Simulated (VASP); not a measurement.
# SnPd3 in VASP: single point with PBEsol

Aim: the single point of SnPd3 with PBEsol.

All numbers are computed with VASP 6.6.1; they aren't measurements. Logs are shortened: lines on timing, memory, paths and dates and some standing lists are left out, and cuts for length are marked.

## 1. The cell of the first run

The cell holds a slab with vacuum, 12 atoms: a = 5.619 Å, b = 5.619 Å, c = 18.588 Å, α = 90.00°, β = 90.00°, γ = 120.00°.

## 2. Single point, PBEsol

INCAR reads:

```
PREC     = Accurate       # precision mode
ENCUT    = 400            # plane-wave cutoff, eV
EDIFF    = 1E-6           # SCF threshold, eV
ISMEAR   = 1              # smearing method
SIGMA    = 0.1            # smearing width, eV
LREAL    = F              # projectors in reciprocal space
LASPH    = T              # aspherical terms in the spheres
NELM     = 120            # most SCF steps
ALGO     = Normal         # electronic algorithm
ISIF     = 2              # what is computed and relaxed
LWAVE    = F              # write WAVECAR
LCHARG   = T              # write CHGCAR
LDIPOL   = T            
IDIPOL   = 3            
DIPOL    = 0.5 0.5 0.500
GGA      = PS             # functional
LELF     = T              # ELF
LVHAR    = T            
LVACPOTAV= T            
NBANDS   = 78             # bands
GGA_COMPAT= F            
NELMDL   = -8
```

KPOINTS reads:

```
Automatic mesh
0
Gamma
  9 9 1
```

POSCAR reads:

```
SnPd3
1.0
    5.6192454571      0.0000000000      0.0000000000
   -2.8096227286      4.8664093159      0.0000000000
    0.0000000000      0.0000000000     18.5880865594
Pd Sn
9 3
Direct
    0.4997122779      0.5002877221      0.3795966847
    0.4997122779     -0.0005754441      0.3795966847
    0.0005754441      0.5002877221      0.3795966847
    0.1666667000      0.8333333000      0.5000008503
    0.1666667000      0.3333334001      0.5000008503
    0.6666665999      0.8333333000      0.5000008503
    0.8336209802      0.1663790198      0.6204051553
    0.8336209802      0.6672419604      0.6204051553
    0.3327580396      0.1663790198      0.6204051553
    0.0000000000      0.0000000000      0.3760027977
    0.6666666667      0.3333333333      0.5000009718
    0.3333333333      0.6666666667      0.6239989013
```

Potentials or basis: VASP PAW PBE potentials, release 64 (Pd, Sn_d).

Command:

```
cat potpaw_PBE.64/Pd/POTCAR potpaw_PBE.64/Sn_d/POTCAR > POTCAR
mpirun -np 1 vasp_std > vasp.out
```

OUTCAR:

```text
PREC = Accurate
   ENCUT = 400
   EDIFF = 1E-6
   ISMEAR = 1
   LREAL = F
   LASPH = T
   NELM = 120
   ISIF = 2
   GGA = PS
   NELMDL = -8

 ion  position               nearest neighbor table
   1  0.500  0.500  0.380-   6 2.76   5 2.76  11 2.77   2 2.80   3 2.80  10 2.81  10 2.81   2 2.81
                             3 2.81
   2  0.500  0.999  0.380-   4 2.76   6 2.76  11 2.77   3 2.80   1 2.80  10 2.81  10 2.81   3 2.81
                             1 2.81
   3  0.001  0.500  0.380-   4 2.76   5 2.76  11 2.77   2 2.80   1 2.80  10 2.81  10 2.81   2 2.81
                             1 2.81
   4  0.167  0.833  0.500-   3 2.76   2 2.76   9 2.76   8 2.76   5 2.81   6 2.81  11 2.81  11 2.81
                             5 2.81   6 2.81  12 2.82  10 2.82
   5  0.167  0.333  0.500-   1 2.76   3 2.76   7 2.76   9 2.76   6 2.81   4 2.81  11 2.81  11 2.81
                             6 2.81   4 2.81  12 2.82  10 2.82
   6  0.667  0.833  0.500-   1 2.76   2 2.76   7 2.76   8 2.76   5 2.81   4 2.81  11 2.81  11 2.81
                             5 2.81   4 2.81  12 2.82  10 2.82
   7  0.834  0.166  0.620-   6 2.76   5 2.76  11 2.77   8 2.80   9 2.80  12 2.81  12 2.81   8 2.81
                             9 2.81
   8  0.834  0.667  0.620-   4 2.76   6 2.76  11 2.77   9 2.80   7 2.80  12 2.81  12 2.81   9 2.81
                             7 2.81
   9  0.333  0.166  0.620-   4 2.76   5 2.76  11 2.77   8 2.80   7 2.80  12 2.81  12 2.81   8 2.81
                             7 2.81
  10  0.000  0.000  0.376-   3 2.81   2 2.81   1 2.81   1 2.81   3 2.81   2 2.81   4 2.82   5 2.82
                             6 2.82
  11  0.667  0.333  0.500-   7 2.77   8 2.77   9 2.77   2 2.77   3 2.77   1 2.77   6 2.81   5 2.81
                             4 2.81   4 2.81   6 2.81   5 2.81
  12  0.333  0.667  0.624-   9 2.81   8 2.81   7 2.81   7 2.81   9 2.81   8 2.81   5 2.82   6 2.82
                             4 2.82

  LATTYP: Found a hexagonal cell.
 ALAT       =     5.6192454571
 C/A-ratio  =     3.3079328357

  Lattice vectors:

 A1 = (   5.6192454571,   0.0000000000,   0.0000000000)
 A2 = (  -2.8096227286,   4.8664093159,   0.0000000000)
 A3 = (   0.0000000000,   0.0000000000,  18.5880865594)

Analysis of symmetry for initial positions (statically):
=====================================================================
 Subroutine PRICEL returns:
 Original cell was already a primitive cell.

 Routine SETGRP: Setting up the symmetry group for a
 hexagonal supercell.

 Subroutine GETGRP returns: Found 12 space group operations
 (whereof  6 operations were pure point group operations)
 out of a pool of 24 trial point group operations.

The static configuration has the point symmetry C_3v.
 The point group associated with its full space group is D_3d.

Analysis of symmetry for dynamics (positions and initial velocities):
=====================================================================
 Subroutine PRICEL returns:
 Original cell was already a primitive cell.

 Routine SETGRP: Setting up the symmetry group for a
 hexagonal supercell.

 Subroutine GETGRP returns: Found 12 space group operations
 (whereof  6 operations were pure point group operations)
 out of a pool of 24 trial point group operations.

The dynamic configuration has the point symmetry C_3v.
 The point group associated with its full space group is D_3d.

 Subroutine INISYM returns: Found 12 space group operations
 (whereof  6 operations are pure point group operations),
 and found     1 'primitive' translations

----------------------------------------------------------------------------------------

                                     Primitive cell

  volume of cell :     508.3014

  direct lattice vectors                    reciprocal lattice vectors
     5.619245457  0.000000000  0.000000000     0.177959836  0.102745159  0.000000000
    -2.809622729  4.866409316  0.000000000     0.000000000  0.205490318  0.000000000
     0.000000000  0.000000000 18.588086559     0.000000000  0.000000000  0.053797899

  length of vectors
     5.619245457  5.619245457 18.588086559     0.205490318  0.205490318  0.053797899

  position of ions in fractional coordinates (direct lattice)
     0.499712278  0.500287722  0.379596685
     0.499712278  0.999424556  0.379596685
     0.000575444  0.500287722  0.379596685
[... 41 lines left out ...]
     0.022832258  0.022832258  0.053797899

  Shift w.r.t. Gamma in fractional coordinates (k-lattice)
     0.000000000  0.000000000  0.000000000

 Subroutine IBZKPT returns following result:
 ===========================================

 Found     12 irreducible k-points:

 Following reciprocal coordinates:
            Coordinates               Weight
  0.000000  0.000000  0.000000      1.000000
  0.111111  0.000000  0.000000      6.000000
  0.222222  0.000000  0.000000      6.000000
  0.333333  0.000000  0.000000      6.000000
  0.444444  0.000000  0.000000      6.000000
  0.111111  0.111111  0.000000      6.000000
  0.222222  0.111111  0.000000     12.000000
  0.333333  0.111111  0.000000     12.000000
  0.444444  0.111111  0.000000      6.000000
  0.222222  0.222222  0.000000      6.000000
  0.333333  0.222222  0.000000     12.000000
  0.333333  0.333333  0.000000      2.000000
   k-points           NKPTS =     12   k-points in BZ     NKDIM =     12   number of bands    NBANDS=     78
   number of dos      NEDOS =    301   number of ions     NIONS =     12
   total plane-waves  NPLWV = 201600
   dimension x,y,z NGX =    40 NGY =   40 NGZ =  126
   dimension x,y,z NGXF=    80 NGYF=   80 NGZF=  252
   ions per type =               9   3
   NGX,Y,Z   is equivalent  to a cutoff of  11.83, 11.83, 11.27 a.u.
   NGXF,Y,Z  is equivalent  to a cutoff of  23.67, 23.67, 22.54 a.u.
 SYSTEM =  unknown system
   PREC   = accura    normal or accurate (medium, high low for compatibility)
   ISTART =      0    job   : 0-new  1-cont  2-samecut
   ICHARG =      2    charge: 1-file 2-atom 10-const
   ISPIN  =      1    spin polarized calculation?
   LNONCOLLINEAR =      F non collinear calculations
   LSORBIT =      F    spin-orbit coupling
   LASPH  =      T    aspherical Exc in radial PAW
   ENCUT  =  400.0 eV  29.40 Ry    5.42 a.u.   9.16  9.16 30.31*2*pi/ulx,y,z
   NELM   =    120;   NELMIN=  2; NELMDL= -8     # of ELM steps
   EDIFF  = 0.1E-05   stopping-criterion for ELM
   LREAL  =      F    real-space projection
   EDIFFG = 0.1E-04   stopping-criterion for IOM
   NSW    =      0    number of steps for IOM
   IBRION =     -1    ionic relax: 0-MD 1-quasi-New 2-CG
   NFREE  =      0    steps in history (QN), initial steepest desc. (CG)
   ISIF   =      2    stress and relaxation
   ISYM   =      2    0-nonsym 1-usesym 2-fastsym
   POTIM  = 0.5000    time-step for ionic-motion
   TEBEG  =    0.0;   TEEND  =   0.0 temperature during run
   PSTRESS=    0.0 pullay stress
   NELECT =     132.0000    total number of electrons
   NUPDOWN=      -1.0000    fix difference up-down
   EMIN   =  10.00;   EMAX   =-10.00  energy-range for DOS
   EFERMI =   0.00;   METHOD = LEGACY
   ISMEAR =     1;   SIGMA  =   0.10  broadening in eV -4-tet -1-fermi 0-gaus
   EFERMI_NEDOS =   21; number of points for ismear=-14 and -15
   IALGO  =     38    algorithm
   IMIX   =      4    mixing-type and parameters
     AMIX     =   0.40;   BMIX     =  1.00
     AMIX_MAG =   1.60;   BMIX_MAG =  1.00
  volume/ion in A,a.u.               =      42.36       285.85
  Fermi-wavevector in a.u.,A,eV,Ry     =   1.044461  1.973746 14.842588  1.090899
  Thomas-Fermi vector in A             =   2.179215
   LORBIT       =      0    0 simple, 1 ext, 2 COOP (PROOUT), +10 PAW based schemes
   GGA     = PS    functional components
   LHFCALC =     F    Hartree Fock is set to
   AEXX    =    0.0000 exact exchange contribution
   IVDW    =     0    specifies the selected vdW correction
   LEPSILON=     F    determine dielectric tensor
   LRPA    =     F    only Hartree local field effects (RPA)
 non-spin polarized calculation
 Methfessel and Paxton  Order N= 1 SIGMA  =   0.10
  energy-cutoff  :      400.00
  volume of cell :      508.30
 maximum number of plane-waves:      9260
 NGX is ok and might be reduce to    40
   NGX = 19   NGY = 19   NGZ = 61

 number of electron     131.9999995 magnetization

 dipolmoment           0.000000      0.000000     -0.000063 electrons x Angstroem

 Free energy of the ion-electron system (eV)
  ---------------------------------------------------
  ext. energy  EPLUGINS =         0.00000000
  ---------------------------------------------------
  free energy    TOTEN  =       -68.20098834 eV

  energy without entropy =      -68.20339566  energy(sigma->0) =      -68.20179078

 E-fermi :   0.9950     XC(G=0):  -5.7592

 val. band max:        0.9507773830   @ k =   0.0000   0.0000   0.0000
 cond. band min:       0.9983000867   @ k =   0.1111   0.0000   0.0000
 fundamental gap:      0.0475227037
 Fermi energy:         0.9949743734

 k-point     1 :       0.0000    0.0000    0.0000
  band No.  band energies     occupation
      1     -20.4776      2.00000
      2     -20.4776      2.00000
      3     -20.4457      2.00000
      4     -20.4385      2.00000
      5     -20.4385      2.00000
      6     -20.2226      2.00000
[... 961 lines left out ...]
     77       5.7668      0.00000
     78       5.7669      0.00000

------------------------ aborting loop because EDIFF is reached ----------------------------------------

  FORCE on cell =-STRESS in cart. coord.  units (eV):
  Direction    XX          YY          ZZ          XY          YZ          ZX
  --------------------------------------------------------------------------------------
  -------------------------------------------------------------------------------------
  Total       -7.7802427     -7.7802427     -0.3259366      0.0000000      0.0000000      0.0000000
  in kB      -24.5234973    -24.5234973     -1.0273595      0.0000000      0.0000000      0.0000000
  external PRESSURE =     -16.6914513 kB  Pullay stress =       0.0000000 kB

 VOLUME and BASIS-vectors are now :
 -----------------------------------------------------------------------------
  energy-cutoff  :      400.00
  volume of cell :      508.30
      direct lattice vectors                 reciprocal lattice vectors
     5.619245457  0.000000000  0.000000000     0.177959836  0.102745159  0.000000000
    -2.809622729  4.866409316  0.000000000     0.000000000  0.205490318  0.000000000
     0.000000000  0.000000000 18.588086559     0.000000000  0.000000000  0.053797899

 POSITION                                       TOTAL-FORCE (eV/Angst)
 -----------------------------------------------------------------------------------
      1.40239      2.43460      7.05598        -0.004441      0.002564     -0.004059
     -0.00000      4.86361      7.05598         0.000000     -0.005129     -0.004059
     -1.40239      2.43460      7.05598         0.004441      0.002564     -0.004059
     -1.40481      4.05534      9.29406         0.000000     -0.000000      0.000000
     -0.00000      1.62214      9.29406         0.000000     -0.000000      0.000000
      1.40481      4.05534      9.29406         0.000000     -0.000000      0.000000
      4.21686      0.80967     11.53214         0.004441     -0.002564      0.004059
      2.80962      3.24707     11.53214        -0.000000      0.005129      0.004059
      1.40239      0.80967     11.53214        -0.004441     -0.002564      0.004059
      0.00000      0.00000      6.98917         0.000000     -0.000000     -0.023821
      2.80962      1.62214      9.29406         0.000000     -0.000000      0.000000
     -0.00000      3.24427     11.59895         0.000000     -0.000000      0.023821
 -----------------------------------------------------------------------------------
    total drift:                                0.000001     -0.000000     -0.010376

  FREE ENERGIE OF THE ION-ELECTRON SYSTEM (eV)
  ---------------------------------------------------
  free  energy   TOTEN  =       -68.2009883400 eV

  energy  without entropy=      -68.2033956630  energy(sigma->0) =      -68.20179078

 vacuum level on the upper side and lower side of the slab         5.787         5.788
```

Run time: 17 min. Hardware: 1 thread of Oxide Virtual Turin-like, shared host; peak memory 0.54 GiB.

Results:

- Free energy: -68.2010 eV
- Largest force: 0.024 eV/Å
- Band gap on the k mesh: zero (bands 66 and 67 overlap by 0.02 eV)

Forces in eV/Å, atoms in the order of the input:
```
Pd  -0.004  0.003 -0.004
Pd   0.000 -0.005 -0.004
Pd   0.004  0.003 -0.004
Pd   0.000  0.000  0.000
Pd   0.000  0.000  0.000
Pd   0.000  0.000  0.000
Pd   0.004 -0.003  0.004
Pd   0.000  0.005  0.004
Pd  -0.004 -0.003  0.004
Sn   0.000  0.000 -0.024
Sn   0.000  0.000  0.000
Sn   0.000  0.000  0.024
```

Caveat: the PAW data sets were made with another functional, which shifts forces and pressure a little; spin-orbit coupling is left out, which moves the levels of the heavy elements.

The gap in the log of VASP goes by the Fermi energy; the results here count the filled bands.